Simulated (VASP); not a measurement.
# TaN (P6_3mc) in VASP: further runs

TaN is run at these levels: r2SCAN; tasks: single point.

Everything below comes from runs of VASP 6.6.1. Logs are shortened: lines on timing, memory, paths and dates and some standing lists are left out, and cuts for length are marked.

### 1 The cell of the first run

The structure is hexagonal, space group P6_3mc (No. 186). Conventional cell: a = 3.126 Å, b = 3.126 Å, c = 6.076 Å, α = 90.00°, β = 90.00°, γ = 120.00°. Within 2.6 Å of Ta (site symmetry 3m) lie 4 N at 1.96 to 2.10 Å. Within 2.6 Å of N (site symmetry 3m) lie 4 Ta at 1.96 to 2.10 Å.

### 2 Single point, r2SCAN

The input, POSCAR:

```
TaN
1.0
    3.1256686168      0.0000000000      0.0000000000
   -1.5628343084      2.7069084259      0.0000000000
    0.0000000000      0.0000000000      6.0757514513
Ta N
2 2
Direct
    0.3333333333      0.6666666667      0.0311979193
    0.6666666667      0.3333333333      0.5311979193
    0.3333333333      0.6666666667      0.3538020807
    0.6666666667      0.3333333333      0.8538020807
```

The input, INCAR.step1:

```
ALGO     = Normal         # electronic algorithm
EDIFF    = 1E-5           # SCF threshold, eV
ENCUT    = 770            # plane-wave cutoff, eV
GGA      = PE             # functional
GGA_COMPAT= False        
ISMEAR   = -1             # smearing method
LASPH    = True           # aspherical terms in the spheres
LCHARG   = False          # write CHGCAR
LREAL    = False          # projectors in reciprocal space
LWAVE    = True           # write WAVECAR
NBANDS   = 26             # bands
NELM     = 120            # most SCF steps
PREC     = Accurate       # precision mode
SIGMA    = 0.05           # smearing width, eV
```

The input, INCAR.step2:

```
ALGO     = Normal         # electronic algorithm
EDIFF    = 1E-6           # SCF threshold, eV
ENCUT    = 770            # plane-wave cutoff, eV
GGA_COMPAT= False        
ISIF     = 2              # what is computed and relaxed
ISMEAR   = -1             # smearing method
ISTART   = 1            
LASPH    = True           # aspherical terms in the spheres
LCHARG   = False          # write CHGCAR
LMIXTAU  = True         
LREAL    = False          # projectors in reciprocal space
LWAVE    = False          # write WAVECAR
METAGGA  = R2SCAN         # meta-GGA
NBANDS   = 26             # bands
NELM     = 120            # most SCF steps
PREC     = Accurate       # precision mode
SIGMA    = 0.05           # smearing width, eV
```

The input, KPOINTS:

```
k-points
0
Gamma
  10 10 6
```

Potentials or basis: VASP PAW PBE potentials, release 64 (Ta_sv_GW, N).

Run with:

```sh
> cat potpaw_PBE.64/Ta_sv_GW/POTCAR potpaw_PBE.64/N/POTCAR > POTCAR
> cp INCAR.step1 INCAR
> mpirun -np 1 vasp_std > vasp.out
> cp INCAR.step2 INCAR
> mpirun -np 1 vasp_std > vasp.out
```

OUTCAR:

```text
EDIFF = 1E-6
   ENCUT = 770
   ISIF = 2
   ISMEAR = -1
   ISTART = 1
   LASPH = True
   LREAL = False
   METAGGA = R2SCAN
   NELM = 120
   PREC = Accurate

 ion  position               nearest neighbor table
   1  0.333  0.667  0.031-   3 1.96   4 2.10   4 2.10   4 2.10
   2  0.667  0.333  0.531-   4 1.96   3 2.10   3 2.10   3 2.10
   3  0.333  0.667  0.354-   1 1.96   2 2.10   2 2.10   2 2.10
   4  0.667  0.333  0.854-   2 1.96   1 2.10   1 2.10   1 2.10

  LATTYP: Found a hexagonal cell.
 ALAT       =     3.1256686168
 C/A-ratio  =     1.9438245688

  Lattice vectors:

 A1 = (   3.1256686168,   0.0000000000,   0.0000000000)
 A2 = (  -1.5628343084,   2.7069084259,   0.0000000000)
 A3 = (   0.0000000000,   0.0000000000,   6.0757514513)

Analysis of symmetry for initial positions (statically):
=====================================================================
 Subroutine PRICEL returns:
 Original cell was already a primitive cell.

 Routine SETGRP: Setting up the symmetry group for a
 hexagonal supercell.

 Subroutine GETGRP returns: Found 12 space group operations
 (whereof  6 operations were pure point group operations)
 out of a pool of 24 trial point group operations.

The static configuration has the point symmetry C_3v.
 The point group associated with its full space group is C_6v.

Analysis of symmetry for dynamics (positions and initial velocities):
=====================================================================
 Subroutine PRICEL returns:
 Original cell was already a primitive cell.

 Routine SETGRP: Setting up the symmetry group for a
 hexagonal supercell.

 Subroutine GETGRP returns: Found 12 space group operations
 (whereof  6 operations were pure point group operations)
 out of a pool of 24 trial point group operations.

The dynamic configuration has the point symmetry C_3v.
 The point group associated with its full space group is C_6v.

 Subroutine INISYM returns: Found 12 space group operations
 (whereof  6 operations are pure point group operations),
 and found     1 'primitive' translations

----------------------------------------------------------------------------------------

                                     Primitive cell

  volume of cell :      51.4063

  direct lattice vectors                    reciprocal lattice vectors
     3.125668617  0.000000000  0.000000000     0.319931548  0.184712566  0.000000000
    -1.562834308  2.706908426  0.000000000     0.000000000  0.369425131  0.000000000
     0.000000000  0.000000000  6.075751451     0.000000000  0.000000000  0.164588695

  length of vectors
     3.125668617  3.125668617  6.075751451     0.369425131  0.369425131  0.164588695

  position of ions in fractional coordinates (direct lattice)
     0.333333333  0.666666667  0.031197919
     0.666666667  0.333333333  0.531197919
     0.333333333  0.666666667  0.353802081
     0.666666667  0.333333333  0.853802081

  ion indices of the primitive-cell ions
   primitive index   ion index
                 1           1
                 2           2
                 3           3
                 4           4

----------------------------------------------------------------------------------------

 KPOINTS: k-points

Automatic generation of k-mesh.
 Grid dimensions read from file:
 generate k-points for:   10   10    6

 Generating k-lattice:

  Cartesian coordinates                     Fractional coordinates (reciprocal lattice)
     0.031993155  0.018471257  0.000000000     0.100000000  0.000000000  0.000000000
     0.000000000  0.036942513  0.000000000     0.000000000  0.100000000  0.000000000
     0.000000000  0.000000000  0.027431449     0.000000000  0.000000000  0.166666667

  Length of vectors
     0.036942513  0.036942513  0.027431449

  Shift w.r.t. Gamma in fractional coordinates (k-lattice)
     0.000000000  0.000000000  0.000000000

 Subroutine IBZKPT returns following result:
 ===========================================

 Found     56 irreducible k-points:

 Following reciprocal coordinates:
            Coordinates               Weight
  0.000000  0.000000  0.000000      1.000000
  0.100000 -0.000000  0.000000      6.000000
  0.200000 -0.000000  0.000000      6.000000
  0.300000 -0.000000  0.000000      6.000000
  0.400000 -0.000000  0.000000      6.000000
  0.500000 -0.000000  0.000000      3.000000
[... 16 lines left out ...]
  0.300000  0.100000  0.166667     24.000000
  0.400000  0.100000  0.166667     24.000000
 [... further k-points ...]
   k-points           NKPTS =     56   k-points in BZ     NKDIM =     56   number of bands    NBANDS=     26
   number of dos      NEDOS =    301   number of ions     NIONS =      4
   total plane-waves  NPLWV =  43904
   dimension x,y,z NGX =    28 NGY =   28 NGZ =   56
   dimension x,y,z NGXF=    56 NGYF=   56 NGZF=  112
   ions per type =               2   2
   NGX,Y,Z   is equivalent  to a cutoff of  14.89, 14.89, 15.32 a.u.
   NGXF,Y,Z  is equivalent  to a cutoff of  29.78, 29.78, 30.65 a.u.
 SYSTEM =  unknown system
   PREC   = accura    normal or accurate (medium, high low for compatibility)
   ISTART =      1    job   : 0-new  1-cont  2-samecut
   ICHARG =      0    charge: 1-file 2-atom 10-const
   ISPIN  =      1    spin polarized calculation?
   LNONCOLLINEAR =      F non collinear calculations
   LSORBIT =      F    spin-orbit coupling
   LASPH  =      T    aspherical Exc in radial PAW
   ENCUT  =  770.0 eV  56.59 Ry    7.52 a.u.   7.07  7.07 13.75*2*pi/ulx,y,z
   NELM   =    120;   NELMIN=  2; NELMDL=  0     # of ELM steps
   EDIFF  = 0.1E-05   stopping-criterion for ELM
   LREAL  =      F    real-space projection
   EDIFFG = 0.1E-04   stopping-criterion for IOM
   NSW    =      0    number of steps for IOM
   IBRION =     -1    ionic relax: 0-MD 1-quasi-New 2-CG
   NFREE  =      0    steps in history (QN), initial steepest desc. (CG)
   ISIF   =      2    stress and relaxation
   ISYM   =      2    0-nonsym 1-usesym 2-fastsym
   POTIM  = 0.5000    time-step for ionic-motion
   TEBEG  =    0.0;   TEEND  =   0.0 temperature during run
   PSTRESS=    0.0 pullay stress
   NELECT =      36.0000    total number of electrons
   NUPDOWN=      -1.0000    fix difference up-down
   EMIN   =  10.00;   EMAX   =-10.00  energy-range for DOS
   EFERMI =   0.00;   METHOD = LEGACY
   ISMEAR =    -1;   SIGMA  =   0.05  broadening in eV -4-tet -1-fermi 0-gaus
   EFERMI_NEDOS =   21; number of points for ismear=-14 and -15
   IALGO  =     38    algorithm
   IMIX   =      4    mixing-type and parameters
     AMIX     =   0.40;   BMIX     =  1.00
     AMIX_MAG =   1.60;   BMIX_MAG =  1.00
  volume/ion in A,a.u.               =      12.85        86.73
  Fermi-wavevector in a.u.,A,eV,Ry     =   1.453796  2.747276 28.756228  2.113523
  Thomas-Fermi vector in A             =   2.571021
   LORBIT       =      0    0 simple, 1 ext, 2 COOP (PROOUT), +10 PAW based schemes
   METAGGA = R2SCAN    functional components
   LHFCALC =     F    Hartree Fock is set to
   AEXX    =    0.0000 exact exchange contribution
   IVDW    =     0    specifies the selected vdW correction
   LEPSILON=     F    determine dielectric tensor
   LRPA    =     F    only Hartree local field effects (RPA)
 non-spin polarized calculation
  energy-cutoff  :      770.00
  volume of cell :       51.41
 maximum number of plane-waves:      2512
   NGX = 15   NGY = 15   NGZ = 27

 number of electron      36.0000001 magnetization

 Free energy of the ion-electron system (eV)
  ---------------------------------------------------
  ext. energy  EPLUGINS =         0.00000000
  ---------------------------------------------------
  free energy    TOTEN  =      -124.17837197 eV

  energy without entropy =     -124.17163404  energy(sigma->0) =     -124.17500300

 E-fermi :  10.1590     XC(G=0): -13.3411

 val. band max:       10.1210288575   @ k =   0.3000   0.3000   0.0000
 cond. band min:      10.1679366982   @ k =   0.1000  -0.0000   0.3333
 fundamental gap:      0.0469078407
 Fermi energy:        10.1589946886

 k-point     1 :       0.0000    0.0000    0.0000
  band No.  band energies     occupation
      1     -60.6419      2.00000
      2     -60.6302      2.00000
      3     -26.8100      2.00000
      4     -26.4314      2.00000
      5     -26.1550      2.00000
      6     -26.1550      2.00000
[... 18 lines left out ...]
     25      15.7033      0.00000
     26      17.0501      0.00000

 k-point     2 :       0.1000   -0.0000    0.0000
  band No.  band energies     occupation
      1     -60.6382      2.00000
      2     -60.6270      2.00000
      3     -26.7932      2.00000
      4     -26.4301      2.00000
      5     -26.2135      2.00000
      6     -26.1848      2.00000
[... 18 lines left out ...]
     25      16.3794      0.00000
     26      16.6111      0.00000

 k-point     3 :       0.2000   -0.0000    0.0000
  band No.  band energies     occupation
      1     -60.6283      2.00000
      2     -60.6186      2.00000
      3     -26.7483      2.00000
      4     -26.4291      2.00000
      5     -26.3636      2.00000
      6     -26.3399      2.00000
[... 18 lines left out ...]
     25      16.1828      0.00000
     26      17.5464      0.00000

 k-point     4 :       0.3000   -0.0000    0.0000
  band No.  band energies     occupation
      1     -60.6159      2.00000
      2     -60.6083      2.00000
      3     -26.6960      2.00000
      4     -26.5422      2.00000
      5     -26.5220      2.00000
      6     -26.4300      2.00000
[... 18 lines left out ...]
     25      16.0202      0.00000
     26      17.5251      0.00000

 k-point     5 :       0.4000   -0.0000    0.0000
  band No.  band energies     occupation
      1     -60.6055      2.00000
      2     -60.6004      2.00000
      3     -26.7261      2.00000
      4     -26.6770      2.00000
      5     -26.5858      2.00000
      6     -26.4431      2.00000
[... 18 lines left out ...]
     25      15.9571      0.00000
     26      16.4652      0.00000

 k-point     6 :       0.5000   -0.0000    0.0000
  band No.  band energies     occupation
      1     -60.6014      2.00000
      2     -60.5975      2.00000
      3     -26.7720      2.00000
      4     -26.7300      2.00000
      5     -26.5668      2.00000
      6     -26.4537      2.00000
[... 427 lines left out ...]
 k-point    21 :       0.1000    0.1000    0.1667
  band No.  band energies     occupation
      1     -60.6307      2.00000
      2     -60.6218      2.00000
      3     -26.7418      2.00000
      4     -26.4553      2.00000
      5     -26.3078      2.00000
      6     -26.2904      2.00000
[... 18 lines left out ...]
     25      16.0210      0.00000
     26      17.0201      0.00000

 k-point    22 :       0.2000    0.1000    0.1667
  band No.  band energies     occupation
      1     -60.6197      2.00000
      2     -60.6124      2.00000
      3     -26.6976      2.00000
      4     -26.4885      2.00000
      5     -26.4543      2.00000
      6     -26.4169      2.00000
[... 18 lines left out ...]
     25      15.9929      0.00000
     26      17.3861      0.00000

 k-point    23 :       0.3000    0.1000    0.1667
  band No.  band energies     occupation
      1     -60.6084      2.00000
      2     -60.6032      2.00000
      3     -26.6864      2.00000
      4     -26.6226      2.00000
      5     -26.5588      2.00000
      6     -26.4420      2.00000
[... 18 lines left out ...]
     25      16.4663      0.00000
     26      16.6469      0.00000

 k-point    24 :       0.4000    0.1000    0.1667
  band No.  band energies     occupation
      1     -60.6011      2.00000
      2     -60.5978      2.00000
      3     -26.7465      2.00000
      4     -26.7095      2.00000
      5     -26.5508      2.00000
      6     -26.4553      2.00000
[... 18 lines left out ...]
     25      15.5633      0.00000
     26      16.5549      0.00000

 [... further k-points ...]

------------------------ aborting loop because EDIFF is reached ----------------------------------------

  FORCE on cell =-STRESS in cart. coord.  units (eV):
  Direction    XX          YY          ZZ          XY          YZ          ZX
  --------------------------------------------------------------------------------------
  -------------------------------------------------------------------------------------
  Total        0.6436698      0.6436698      0.8381180     -0.0000000      0.0000000      0.0000000
  in kB       20.0612147     20.0612147     26.1215685     -0.0000000      0.0000000      0.0000000
  external PRESSURE =      22.0813326 kB  Pullay stress =       0.0000000 kB

 VOLUME and BASIS-vectors are now :
 -----------------------------------------------------------------------------
  energy-cutoff  :      770.00
  volume of cell :       51.41
      direct lattice vectors                 reciprocal lattice vectors
     3.125668617  0.000000000  0.000000000     0.319931548  0.184712566  0.000000000
    -1.562834308  2.706908426  0.000000000     0.000000000  0.369425131  0.000000000
     0.000000000  0.000000000  6.075751451     0.000000000  0.000000000  0.164588695

 POSITION                                       TOTAL-FORCE (eV/Angst)
 -----------------------------------------------------------------------------------
     -0.00000      1.80461      0.18955         0.000000     -0.000000     -0.029319
      1.56283      0.90230      3.22743        -0.000000      0.000000     -0.029319
     -0.00000      1.80461      2.14961         0.000000     -0.000000      0.029319
      1.56283      0.90230      5.18749        -0.000000      0.000000      0.029319
 -----------------------------------------------------------------------------------
    total drift:                               -0.000001      0.000000      0.000835

  FREE ENERGIE OF THE ION-ELECTRON SYSTEM (eV)
  ---------------------------------------------------
  free  energy   TOTEN  =      -124.1783719669 eV

  energy  without entropy=     -124.1716340393  energy(sigma->0) =     -124.17500300
```

It took 3.6 min on 1 thread of Intel Xeon 6975P-C (Granite Rapids), shared host; peak memory 0.29 GiB.

What came out:

```
Free energy            : -124.1784 eV
Pressure               : 2.2 GPa
Largest force          : 0.029 eV/Å
Band gap on the k mesh : zero (bands 18 and 19 overlap by 0.26 eV)
```

Forces in eV/Å, atoms in the order of the input:
```
Ta   0.000  0.000 -0.029
Ta   0.000  0.000 -0.029
N    0.000  0.000  0.029
N    0.000  0.000  0.029
```

Caveat: the PAW data sets were made with another functional, which shifts forces and pressure a little; spin-orbit coupling is left out, which moves the levels of the heavy elements.

[end of part 1 of 2]

The gap in the log of VASP goes by the Fermi energy; the results here count the filled bands.